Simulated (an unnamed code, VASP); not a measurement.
**Na: VASP beside the unnamed code**

```
Na
1.0
    -1.86420    1.86420    2.56407
     1.86420   -1.86420    2.56407
     1.86420    1.86420   -2.56407
Na
1
Direct
  0.00000 0.00000 0.00000
```

Alike in both runs: task single point; functional PBEsol; k mesh 16 × 16 × 16; occupations gaussian, width 0.1 eV; no spin polarisation.

```csv
,VASP,unnamed code
version,VASP 6.6.1,unnamed code
potentials or method,"VASP PAW PBE potentials, release 64 (Na_pv)","scalar-relativistic, plane waves, PAW"
plane-wave cutoff (eV),520,420
valence electrons in the cell,7,9
```

|  | VASP | unnamed code | unnamed code less VASP |
| --- | --- | --- | --- |
| gap on the k mesh at the Fermi level (eV) | none | none | - |
| pressure (GPa) | 0.1 | 0.2 | +0.03 |

VASP's potentials were made for PBE, not for PBEsol. A gap of «none» marks a metal or a gap that the smearing closes. VASP's potentials hold 7 valence electrons a cell and the unnamed code's 9, so a difference there can come from the potentials and not from the codes.
